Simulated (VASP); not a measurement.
# WSe2 in VASP: notebook

WSe2 is run at these levels: PBE+D3(BJ); tasks: relaxation of the atoms, single point.

Program: VASP 6.6.1. These are calculated values, not measurements. Logs are shortened: lines on timing, memory, paths and dates and some standing lists are left out, and cuts for length are marked.

## (1) The cell of the first run

The cell holds a sheet with vacuum, 6 atoms: a = 3.282 Å, b = 3.282 Å, c = 27.830 Å, α = 90.00°, β = 90.00°, γ = 120.00°.

## (2) Relaxation of the atoms, PBE+D3(BJ)

Contents of INCAR:

```
SYSTEM = WSe2
PREC = Accurate
ENCUT = 520
EDIFF = 1E-6
ISMEAR = 0
SIGMA = 0.02
LREAL = .False.
LASPH = .True.
NELM = 80
ALGO = Normal
ISIF = 2
LWAVE = .False.
LCHARG = .False.
LDIPOL = .True.
IDIPOL = 3
DIPOL = 0.5 0.5 0.500
GGA = PE
IVDW = 12
IBRION = 2
NSW = 100
EDIFFG = -0.005
KPAR = 4
```

Contents of KPOINTS:

```
Automatic mesh
0
Gamma
  12 12 1
  0 0 0
```

Contents of POSCAR:

```
WSe2
1.0
    3.2820000000      0.0000000000      0.0000000000
   -1.6410000000      2.8422953752      0.0000000000
    0.0000000000      0.0000000000     27.8300000000
Se W
4 2
Direct
    0.6666666667      0.3333333333      0.3233920230
    0.6666666667      0.3333333333      0.4437657204
    0.3333333333      0.6666666667      0.5562342796
    0.3333333333      0.6666666667      0.6766079770
    0.3333333333      0.6666666667      0.3835788717
    0.6666666667      0.3333333333      0.6164211283
```

Potentials or basis: VASP PAW PBE potentials, release 64 (Se, W_sv).

Run with:

```bash
$ cat potpaw_PBE.64/Se/POTCAR potpaw_PBE.64/W_sv/POTCAR > POTCAR
$ mpirun -np 4 vasp_std > vasp.out
```

OUTCAR:

```text
SYSTEM = WSe2
   PREC = Accurate
   ENCUT = 520
   EDIFF = 1E-6
   ISMEAR = 0
   LREAL = .False.
   LASPH = .True.
   NELM = 80
   ISIF = 2
   GGA = PE
   IVDW = 12
   IBRION = 2
   NSW = 100
   EDIFFG = -0.005
 IVDW          = 12

 ion  position               nearest neighbor table
   1  0.667  0.333  0.323-   5 2.53   5 2.53   5 2.53
   2  0.667  0.333  0.444-   5 2.53   5 2.53   5 2.53
   3  0.333  0.667  0.556-   6 2.53   6 2.53   6 2.53
   4  0.333  0.667  0.677-   6 2.53   6 2.53   6 2.53
   5  0.333  0.667  0.384-   2 2.53   1 2.53   2 2.53   1 2.53   2 2.53   1 2.53
   6  0.667  0.333  0.616-   3 2.53   4 2.53   3 2.53   4 2.53   3 2.53   4 2.53

  LATTYP: Found a hexagonal cell.
 ALAT       =     3.2820000000
 C/A-ratio  =     8.4795856185

  Lattice vectors:

 A1 = (   3.2820000000,   0.0000000000,   0.0000000000)
 A2 = (  -1.6410000000,   2.8422953752,   0.0000000000)
 A3 = (   0.0000000000,   0.0000000000,  27.8300000000)

Analysis of symmetry for initial positions (statically):
=====================================================================
 Subroutine PRICEL returns:
 Original cell was already a primitive cell.

 Routine SETGRP: Setting up the symmetry group for a
 hexagonal supercell.

 Subroutine GETGRP returns: Found 12 space group operations
 (whereof 12 operations were pure point group operations)
 out of a pool of 24 trial point group operations.

The static configuration has the point symmetry D_3d.

Analysis of symmetry for dynamics (positions and initial velocities):
=====================================================================
 Subroutine PRICEL returns:
 Original cell was already a primitive cell.

 Routine SETGRP: Setting up the symmetry group for a
 hexagonal supercell.

 Subroutine GETGRP returns: Found 12 space group operations
 (whereof 12 operations were pure point group operations)
 out of a pool of 24 trial point group operations.

The dynamic configuration has the point symmetry D_3d.

 Subroutine INISYM returns: Found 12 space group operations
 (whereof 12 operations are pure point group operations),
 and found     1 'primitive' translations

----------------------------------------------------------------------------------------

                                     Primitive cell

  volume of cell :     259.6097

  direct lattice vectors                    reciprocal lattice vectors
     3.282000000  0.000000000  0.000000000     0.304692261  0.175914159  0.000000000
    -1.641000000  2.842295375  0.000000000     0.000000000  0.351828318  0.000000000
     0.000000000  0.000000000 27.830000000     0.000000000  0.000000000  0.035932447

  length of vectors
     3.282000000  3.282000000 27.830000000     0.351828318  0.351828318  0.035932447

  position of ions in fractional coordinates (direct lattice)
     0.666666667  0.333333333  0.323392023
     0.666666667  0.333333333  0.443765720
     0.333333333  0.666666667  0.556234280
     0.333333333  0.666666667  0.676607977
     0.333333333  0.666666667  0.383578872
     0.666666667  0.333333333  0.616421128

  ion indices of the primitive-cell ions
   primitive index   ion index
                 1           1
                 2           2
                 3           3
                 4           4
                 5           5
                 6           6

----------------------------------------------------------------------------------------

 KPOINTS: Automatic mesh

Automatic generation of k-mesh.
 Grid dimensions read from file:
 generate k-points for:   12   12    1

 Generating k-lattice:

  Cartesian coordinates                     Fractional coordinates (reciprocal lattice)
     0.025391022  0.014659513  0.000000000     0.083333333  0.000000000  0.000000000
     0.000000000  0.029319026  0.000000000     0.000000000  0.083333333  0.000000000
     0.000000000  0.000000000  0.035932447     0.000000000  0.000000000  1.000000000

  Length of vectors
     0.029319026  0.029319026  0.035932447

  Shift w.r.t. Gamma in fractional coordinates (k-lattice)
     0.000000000  0.000000000  0.000000000

 Subroutine IBZKPT returns following result:
 ===========================================

 Found     19 irreducible k-points:

 Following reciprocal coordinates:
            Coordinates               Weight
  0.000000  0.000000  0.000000      1.000000
  0.083333 -0.000000  0.000000      6.000000
  0.166667  0.000000  0.000000      6.000000
  0.250000  0.000000  0.000000      6.000000
  0.333333 -0.000000  0.000000      6.000000
  0.416667  0.000000  0.000000      6.000000
[... 11 lines left out ...]
  0.333333  0.250000  0.000000     12.000000
  0.333333  0.333333  0.000000      2.000000
   k-points           NKPTS =     19   k-points in BZ     NKDIM =     19   number of bands    NBANDS=     31
   number of dos      NEDOS =    301   number of ions     NIONS =      6
   total plane-waves  NPLWV = 120960
   dimension x,y,z NGX =    24 NGY =   24 NGZ =  210
   dimension x,y,z NGXF=    48 NGYF=   48 NGZF=  420
   ions per type =               4   2
   NGX,Y,Z   is equivalent  to a cutoff of  12.16, 12.16, 12.54 a.u.
   NGXF,Y,Z  is equivalent  to a cutoff of  24.31, 24.31, 25.09 a.u.
 SYSTEM =  WSe2
   PREC   = accura    normal or accurate (medium, high low for compatibility)
   ISTART =      0    job   : 0-new  1-cont  2-samecut
   ICHARG =      2    charge: 1-file 2-atom 10-const
   ISPIN  =      1    spin polarized calculation?
   LNONCOLLINEAR =      F non collinear calculations
   LSORBIT =      F    spin-orbit coupling
   LASPH  =      T    aspherical Exc in radial PAW
   ENCUT  =  520.0 eV  38.22 Ry    6.18 a.u.   6.10  6.10 51.75*2*pi/ulx,y,z
   NELM   =     80;   NELMIN=  2; NELMDL= -5     # of ELM steps
   EDIFF  = 0.1E-05   stopping-criterion for ELM
   LREAL  =      F    real-space projection
   EDIFFG = -.5E-02   stopping-criterion for IOM
   NSW    =    100    number of steps for IOM
   IBRION =      2    ionic relax: 0-MD 1-quasi-New 2-CG
   NFREE  =      1    steps in history (QN), initial steepest desc. (CG)
   ISIF   =      2    stress and relaxation
   ISYM   =      2    0-nonsym 1-usesym 2-fastsym
   POTIM  = 0.5000    time-step for ionic-motion
   TEBEG  =    0.0;   TEEND  =   0.0 temperature during run
   PSTRESS=    0.0 pullay stress
   NELECT =      52.0000    total number of electrons
   NUPDOWN=      -1.0000    fix difference up-down
   EMIN   =  10.00;   EMAX   =-10.00  energy-range for DOS
   EFERMI =   0.00;   METHOD = LEGACY
   ISMEAR =     0;   SIGMA  =   0.02  broadening in eV -4-tet -1-fermi 0-gaus
   EFERMI_NEDOS =   21; number of points for ismear=-14 and -15
   IALGO  =     38    algorithm
   IMIX   =      4    mixing-type and parameters
     AMIX     =   0.40;   BMIX     =  1.00
     AMIX_MAG =   1.60;   BMIX_MAG =  1.00
  volume/ion in A,a.u.               =      43.27       291.99
  Fermi-wavevector in a.u.,A,eV,Ry     =   0.957861  1.810094 12.483302  0.917497
  Thomas-Fermi vector in A             =   2.086916
   LORBIT       =      0    0 simple, 1 ext, 2 COOP (PROOUT), +10 PAW based schemes
   GGA     = PE    functional components
   LHFCALC =     F    Hartree Fock is set to
   AEXX    =    0.0000 exact exchange contribution
   IVDW    =    12    specifies the selected vdW correction
   LEPSILON=     F    determine dielectric tensor
   LRPA    =     F    only Hartree local field effects (RPA)
 conjugate gradient relaxation of ions
 non-spin polarized calculation
 Gauss-broadening in eV      SIGMA  =   0.02
  energy-cutoff  :      520.00
  volume of cell :      259.61
 maximum number of plane-waves:      7062
   NGX = 13   NGY = 13   NGZ =103

--------------------------------------- Ionic step        1  -------------------------------------------

 number of electron      51.9999989 magnetization

 Free energy of the ion-electron system (eV)
  ---------------------------------------------------
  ext. energy  EPLUGINS =         0.00000000
  ---------------------------------------------------
  free energy    TOTEN  =       -43.16185885 eV

  energy without entropy =      -43.16185885  energy(sigma->0) =      -43.16185885

------------------------ aborting loop because EDIFF is reached ----------------------------------------

 Edisp (eV)   -2.40736

 E8    (eV) :    -1.1077

  FORCE on cell =-STRESS in cart. coord.  units (eV):
  Direction    XX          YY          ZZ          XY          YZ          ZX
  --------------------------------------------------------------------------------------
  -------------------------------------------------------------------------------------
  Total       0.64778     0.64778     1.27085     0.00000     0.00000     0.00000
  in kB       3.99779     3.99779     7.84305     0.00000     0.00000     0.00000
  external pressure =        5.28 kB  Pullay stress =        0.00 kB
[... 109 lines left out ...]
  FREE ENERGIE OF THE ION-ELECTRON SYSTEM (eV)
  ---------------------------------------------------
  free  energy   TOTEN  =       -45.5756978519 eV

  energy  without entropy=      -45.5756978519  energy(sigma->0) =      -45.57569785

[... ionic steps 4 to 15 ...]

--------------------------------------- Ionic step       16  -------------------------------------------

 number of electron      51.9999996 magnetization

------------------------ aborting loop because EDIFF is reached ----------------------------------------

 Edisp (eV)   -2.42011

 E8    (eV) :    -1.1135
[... 33 lines left out ...]
  energy  without entropy=      -45.5769930599  energy(sigma->0) =      -45.57699306

--------------------------------------- Ionic step       17  -------------------------------------------

 number of electron      51.9999996 magnetization

 dipolmoment           0.000000      0.000000      0.000000 electrons x Angstroem

------------------------ aborting loop because EDIFF is reached ----------------------------------------

 Edisp (eV)   -2.42035

 E8    (eV) :    -1.1136

  FORCE on cell =-STRESS in cart. coord.  units (eV):
  Direction    XX          YY          ZZ          XY          YZ          ZX
  --------------------------------------------------------------------------------------
  -------------------------------------------------------------------------------------
  Total       0.12338     0.12338     0.00233     0.00000     0.00000    -0.00000
  in kB       0.76144     0.76144     0.01436     0.00000     0.00000    -0.00000
  external pressure =        0.51 kB  Pullay stress =        0.00 kB
[... 25 lines left out ...]
  energy  without entropy=      -45.5770041786  energy(sigma->0) =      -45.57700418

--------------------------------------- Ionic step       18  -------------------------------------------

 number of electron      51.9999996 magnetization

 dipolmoment           0.000000      0.000000     -0.000000 electrons x Angstroem

 Free energy of the ion-electron system (eV)
  ---------------------------------------------------
  ext. energy  EPLUGINS =         0.00000000
  ---------------------------------------------------
  free energy    TOTEN  =       -43.15675185 eV

  energy without entropy =      -43.15675185  energy(sigma->0) =      -43.15675185

 E-fermi :   0.4611     XC(G=0):  -5.3968

 val. band max:        0.2383561413   @ k =   0.0000   0.0000   0.0000
 cond. band min:       1.5208181125   @ k =   0.1667   0.1667   0.0000
 fundamental gap:      1.2824619712
 Fermi energy:         0.4610755759

 k-point     1 :       0.0000    0.0000    0.0000
  band No.  band energies     occupation
      1     -73.9273      2.00000
      2     -73.9273      2.00000
      3     -38.1742      2.00000
      4     -38.1742      2.00000
      5     -38.0378      2.00000
      6     -38.0378      2.00000
[... 635 lines left out ...]
     30       3.1697      0.00000
     31       3.5655      0.00000

------------------------ aborting loop because EDIFF is reached ----------------------------------------

 vacuum level on the upper side and lower side of the slab       (xc-potential included)        -0.067        -0.067

 Edisp (eV)   -2.42026

 E8    (eV) :    -1.1135

  FORCE on cell =-STRESS in cart. coord.  units (eV):
  Direction    XX          YY          ZZ          XY          YZ          ZX
  --------------------------------------------------------------------------------------
  -------------------------------------------------------------------------------------
  Total       0.10424     0.10424    -0.02666     0.00000     0.00000    -0.00000
  in kB       0.64333     0.64333    -0.16455     0.00000     0.00000    -0.00000
  external pressure =        0.37 kB  Pullay stress =        0.00 kB
[... 21 lines left out ...]
  FREE ENERGIE OF THE ION-ELECTRON SYSTEM (eV)
  ---------------------------------------------------
  free  energy   TOTEN  =       -45.5770102394 eV

  energy  without entropy=      -45.5770102394  energy(sigma->0) =      -45.57701024

 reached required accuracy - stopping structural energy minimisation

 vacuum level on the upper side and lower side of the slab         5.122         5.122
```

It took 8.2 min on 4 MPI ranks of Intel Xeon Platinum 8259CL at 2.50GHz (Skylake/Cascade Lake), shared host; peak memory 0.45 GiB.

Results:

```yaml
Free_energy: -45.5770 eV
Energy_gained_by_relaxing: 1.3 meV/atom
Ionic_steps: 18
Band_gap_on_the_k_mesh: 1.28 eV (least direct gap 1.63 eV)
Dispersion_energy_per_atom: -0.403 eV
```

The path:
| step | energy change (eV) | largest force (eV/Å) | pressure (GPa) |
| --- | --- | --- | --- |
| 1 | 0.0000 | 0.2556 | 0.53 |
| 2 | -0.0064 | 0.0465 | 0.05 |
| 3 | -0.0065 | 0.0174 | -0.03 |
| 4 | -0.0065 | 0.0186 | -0.02 |
| 5 | -0.0065 | 0.0208 | -0.02 |
| 6 | -0.0066 | 0.0592 | -0.02 |
| 7 | -0.0066 | 0.0598 | -0.02 |
| 8 | -0.0066 | 0.0599 | -0.02 |
| 9 | -0.0067 | 0.0582 | -0.02 |
| 10 | -0.0068 | 0.0561 | -0.02 |
| 11 | -0.0070 | 0.0551 | -0.02 |
| 12 | -0.0073 | 0.0456 | -0.02 |
| 13 | -0.0077 | 0.0307 | -0.02 |
| 14 | -0.0077 | 0.0360 | -0.02 |
| 15 | -0.0077 | 0.0440 | 0.04 |
| 16 | -0.0078 | 0.0153 | 0.02 |
| 17 | -0.0078 | 0.0096 | 0.05 |
| 18 | -0.0078 | 0.0012 | 0.04 |

Final structure:
```yaml
crystal:
  lattice:
    - [3.28200, 0.00000, 0.00000]
    - [-1.64100, 2.84230, 0.00000]
    - [0.00000, 0.00000, 27.83000]
  atoms:
    - { symbol: Se, position: [0.66667, 0.33333, 0.32420] }
    - { symbol: Se, position: [0.66667, 0.33333, 0.44547] }
    - { symbol: Se, position: [0.33333, 0.66667, 0.55453] }
    - { symbol: Se, position: [0.33333, 0.66667, 0.67580] }
    - { symbol: W, position: [0.33333, 0.66667, 0.38485] }
    - { symbol: W, position: [0.66667, 0.33333, 0.61515] }
```

Caveat: spin-orbit coupling is left out, which moves the levels of the heavy elements.

## (3) Single point, PBE+D3(BJ)

This run uses another cell than the first one.

Edit INCAR of step 2 so:

```diff
@@ -15,8 +15,5 @@
 IDIPOL = 3
-DIPOL = 0.5 0.5 0.500
+DIPOL = 0.5 0.5 0.320
 GGA = PE
 IVDW = 12
-IBRION = 2
-NSW = 100
-EDIFFG = -0.005
-KPAR = 4
+NBANDS = 35
```

KPOINTS is that of step 2.

Contents of POSCAR:

```
WSe2
1.0
    3.2820000000      0.0000000000      0.0000000000
   -1.6410000000      2.8422953752      0.0000000000
    0.0000000000      0.0000000000     43.4599999996
Se W
4 2
Direct
    0.6666666667      0.3333333333      0.2077106953
    0.6666666667      0.3333333333      0.2852462121
    0.3333333333      0.6666666667      0.3551127387
    0.3333333333      0.6666666667      0.4326482555
    0.3333333333      0.6666666667      0.2464859328
    0.6666666667      0.3333333333      0.3938730180
```

Potentials or basis: VASP PAW PBE potentials, release 64 (Se, W_sv).

Run with:

```bash
$ cat potpaw_PBE.64/Se/POTCAR potpaw_PBE.64/W_sv/POTCAR > POTCAR
$ mpirun -np 1 vasp_std > vasp.out
```

OUTCAR:

```text
SYSTEM = WSe2
   PREC = Accurate
   ENCUT = 520
   EDIFF = 1E-6
   ISMEAR = 0
   LREAL = .False.
   LASPH = .True.
   NELM = 80
   ISIF = 2
   GGA = PE
   IVDW = 12
 IVDW          = 12

 ion  position               nearest neighbor table
   1  0.667  0.333  0.208-   5 2.54   5 2.54   5 2.54
   2  0.667  0.333  0.285-   5 2.54   5 2.54   5 2.54
   3  0.333  0.667  0.355-   6 2.54   6 2.54   6 2.54
   4  0.333  0.667  0.433-   6 2.54   6 2.54   6 2.54
   5  0.333  0.667  0.246-   2 2.54   2 2.54   2 2.54   1 2.54   1 2.54   1 2.54
   6  0.667  0.333  0.394-   3 2.54   3 2.54   3 2.54   4 2.54   4 2.54   4 2.54

  LATTYP: Found a hexagonal cell.
 ALAT       =     3.2820000000
 C/A-ratio  =    13.2419256550

  Lattice vectors:

 A1 = (   3.2820000000,   0.0000000000,   0.0000000000)
 A2 = (  -1.6410000000,   2.8422953752,   0.0000000000)
 A3 = (   0.0000000000,   0.0000000000,  43.4599999996)

Analysis of symmetry for initial positions (statically):
=====================================================================
 Subroutine PRICEL returns:
 Original cell was already a primitive cell.

[... 185 lines left out ...]
  band No.  band energies     occupation
      1     -75.7847      2.00000
      2     -75.7847      2.00000
      3     -40.0326      2.00000
      4     -40.0326      2.00000
      5     -39.8970      2.00000
      6     -39.8970      2.00000
[... 711 lines left out ...]
     34       3.1263      0.00000
     35       4.2909      0.00000

------------------------ aborting loop because EDIFF is reached ----------------------------------------

 vacuum level on the upper side and lower side of the slab       (xc-potential included)        -0.117        -0.118

 Edisp (eV)   -2.41969

 E8    (eV) :    -1.1142

  FORCE on cell =-STRESS in cart. coord.  units (eV):
  Direction    XX          YY          ZZ          XY          YZ          ZX
  --------------------------------------------------------------------------------------
  -------------------------------------------------------------------------------------
  Total       0.22037     0.22037     0.28889     0.00000    -0.00000     0.00000
  in kB       0.87091     0.87091     1.14170     0.00000    -0.00000     0.00000
  external pressure =        0.96 kB  Pullay stress =        0.00 kB

 VOLUME and BASIS-vectors are now :
 -----------------------------------------------------------------------------
  energy-cutoff  :      520.00
  volume of cell :      405.41
      direct lattice vectors                 reciprocal lattice vectors
     3.282000000  0.000000000  0.000000000     0.304692261  0.175914159  0.000000000
    -1.641000000  2.842295375  0.000000000     0.000000000  0.351828318  0.000000000
     0.000000000  0.000000000 43.460000000     0.000000000  0.000000000  0.023009664

 POSITION                                       TOTAL-FORCE (eV/Angst)
 -----------------------------------------------------------------------------------
      1.64100      0.94743      9.02711        -0.000000      0.000000     -0.046779
      1.64100      0.94743     12.39680         0.000000     -0.000000      0.047119
     -0.00000      1.89486     15.43320        -0.000000      0.000000     -0.047119
     -0.00000      1.89486     18.80289        -0.000000     -0.000000      0.046779
     -0.00000      1.89486     10.71228         0.000000      0.000000     -0.000722
      1.64100      0.94743     17.11772         0.000000     -0.000000      0.000722
 -----------------------------------------------------------------------------------
    total drift:                               -0.000000      0.000000     -0.000078

  FREE ENERGIE OF THE ION-ELECTRON SYSTEM (eV)
  ---------------------------------------------------
  free  energy   TOTEN  =       -45.5756384900 eV

  energy  without entropy=      -45.5756384900  energy(sigma->0) =      -45.57563849

 vacuum level on the upper side and lower side of the slab         3.217         3.216
```

Run time: 12 min. Hardware: 1 thread of Oxide Virtual Turin-like, shared host; peak memory 0.56 GiB.

Results:

```yaml
Free_energy: -45.5756 eV
Largest_force: 0.047 eV/Å
Band_gap_on_the_k_mesh: 1.28 eV (least direct gap 1.62 eV)
Dispersion_energy_per_atom: -0.403 eV
```

Forces on the atoms (eV/Å):
```
Se   0.000  0.000 -0.047
Se   0.000  0.000  0.047
Se   0.000  0.000 -0.047
Se   0.000  0.000  0.047
W    0.000  0.000 -0.001
W    0.000  0.000  0.001
```

Caveat: spin-orbit coupling is left out, which moves the levels of the heavy elements.
